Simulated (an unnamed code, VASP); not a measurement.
# One calculation of SiGe, two programs

INCAR

```
SYSTEM = SiGe
  PREC = Accurate
  ENCUT = 450
  EDIFF = 1E-7
  ISMEAR = 0
  SIGMA = 0.02
  LREAL = .False.
  LASPH = .True.
  NELM = 120
  ALGO = Normal
  ISIF = 2
  LWAVE = .False.
  LCHARG = .False.
  GGA = CA
  IBRION = 2
  NSW = 60
  EDIFFG = -0.002
  GGA_COMPAT = .False.
  NELMIN = 4
```

File KPOINTS:

```
Automatic mesh
0
Gamma
  9 9 6
  0 0 0
```

The input POSCAR:

```
SiGe
1.0
    3.9082982817      0.0000000000      0.0000000000
   -1.9541491409      3.3846855975      0.0000000000
    0.0000000000      0.0000000000      6.3563056000
Si Ge
2 2
Direct
    0.3333333333      0.6666666667     -0.0000070371
    0.6666666667      0.3333333333      0.4999929629
    0.3333333333      0.6666666667      0.3740070371
    0.6666666667      0.3333333333      0.8740070371
```

Input for the unnamed code:

```yaml
crystal:
  lattice:
    - [3.9082982817, 0.0, 0.0]
    - [-1.9541491409, 3.3846855975, 0.0]
    - [0.0, 0.0, 6.3563056]
  atoms:
    - { symbol: Si, position: [0.3333333333, 0.6666666667, -7.0371e-06] }
    - { symbol: Si, position: [0.6666666667, 0.3333333333, 0.4999929629] }
    - { symbol: Ge, position: [0.3333333333, 0.6666666667, 0.3740070371] }
    - { symbol: Ge, position: [0.6666666667, 0.3333333333, 0.8740070371] }
basis:
  ecutwfc: 420
kpoints:
  mp_grid: { grid: [9, 9, 6] }
hamiltonian:
  xc: lda
  pseudopotentials: { kind: paw, paw: { folder: soft_1 } }
scf:
  occupations: { method: gaussian, width: 0.02 }
output:
  forces: true
  stress: true
  eigenvalues: true
  write_density: true
  write_potential: true
  elf: true
  volumetric_format: npy
relax:
  adjacent_minimum: "off"
  f_tol: 0.002
  max_steps: 40
```

Change from the starting cell: strained cell.

Alike in both runs: task relaxation of the atoms; functional LDA; k mesh 9 × 9 × 6; occupations gaussian, width 0.02 eV; no spin polarisation.

|  | VASP | unnamed code |
| --- | --- | --- |
| version | VASP 6.6.1 | unnamed code |
| potentials or method | VASP PAW LDA potentials, release 64 (Si, Ge_d) | scalar-relativistic, plane waves, PAW |
| plane-wave cutoff (eV) | 450 | 420 |
| valence electrons in the cell | 36 | 36 |

|  | VASP | unnamed code | unnamed code less VASP |
| --- | --- | --- | --- |
| gap on the k mesh at the Fermi level, each at its own relaxed structure (eV) | 0.24 | 0.23 | -0.013 |

The unnamed code warns that its potentials were made for another functional, while VASP's fit it. LDA's correlation is that of Perdew and Zunger in VASP and of Perdew and Wang (1992) in the unnamed code. The unnamed code's warnings: stress scf threshold loose.

Cost of the runs:

- unnamed code: 7.2 s of wall time on 3 threads of an Intel Xeon at 2.3 GHz, started by `dft run input.yaml --threads 3 --pin off --max-ram 6144MiB --backend cpu --events-out ev --progress --plain --runs-dir out`.

Each run was timed once on a shared host, so it is rough. The unnamed code's time covers its whole relaxation, of 4 steps. The unnamed code was a development build.
